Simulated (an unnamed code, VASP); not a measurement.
# Two plane-wave programs on Cs

Contents of INCAR:

```
  PREC = Accurate
  ENCUT = 600
  EDIFF = 1E-6
  ISMEAR = -1
  SIGMA = 0.1
  LREAL = F
  LASPH = T
  NELM = 80
  ALGO = Normal
  ISIF = 3
  LWAVE = F
  LCHARG = F
  IBRION = 2
  NSW = 80
  EDIFFG = -0.01
```

KPOINTS

```
Automatic mesh
0
Gamma
  7 7 2
```

POSCAR

```
Cs
1.0
    5.3854752340      0.0000000000      0.0000000000
   -2.6927376170      4.6639583641      0.0000000000
    0.0000000000      0.0000000000     17.5889621141
Cs
4
Direct
    0.0000000000      0.0000000000      0.0000000000
    0.0000000000      0.0000000000      0.5000000000
    0.3333333333      0.6666666667      0.2500000000
    0.6666666667      0.3333333333      0.7500000000
```

Input for the unnamed code:

```yaml
crystal:
  lattice:
    - [5.385475234, 0.0, 0.0]
    - [-2.692737617, 4.6639583641, 0.0]
    - [0.0, 0.0, 17.5889621141]
  atoms:
    - { symbol: Cs, position: [0.0, 0.0, 0.0] }
    - { symbol: Cs, position: [0.0, 0.0, 0.5] }
    - { symbol: Cs, position: [0.3333333333, 0.6666666667, 0.25] }
    - { symbol: Cs, position: [0.6666666667, 0.3333333333, 0.75] }
hamiltonian:
  xc: lda
  pseudopotentials:
    kind: paw
    paw:
      Cs: "pseudopotentials/Cs.paw"
basis:
  ecutwfc: 420
  fft_grid_basis: typed
kpoints:
  mp_grid: { grid: [7, 7, 2], shift: [0, 0, 0] }
magnetization:
  spin_polarized: false
scf:
  occupations: { method: fermi_dirac, width: 0.1 }
relax:
  max_steps: 60
  f_tol: 0.01
  cell: {}
output:
  write_density: true
  write_potential: true
  elf: true
  volumetric_format: npy
```

Alike in both runs: task relaxation of cell and atoms; functional LDA; k mesh 7 × 7 × 2; occupations fermi-dirac, width 0.1 eV; no spin polarisation.

```csv
,VASP,unnamed code
version,VASP 6.6.1,unnamed code
potentials or method,"VASP PAW LDA potentials, release 64 (Cs_sv), cutoff 600 eV","plane waves (420 eV) with PAW, scalar-relativistic"
valence electrons in the cell,36,36
```

```csv
,VASP,unnamed code,unnamed code less VASP
relaxed volume (Å³/atom),95.54,96.23,+0.691
relaxed cell length with the largest relative difference (Å),16.787,16.837,+0.0496
```

LDA's correlation is that of Perdew and Zunger in VASP and of Perdew and Wang (1992) in the unnamed code.

Spin-orbit coupling is off throughout.

Wall times: unnamed code, 28 s on 2 threads (processor not recorded). The times give a sense of scale, and aren't a controlled comparison. Some hosts were shared, and the unnamed code was a development build.
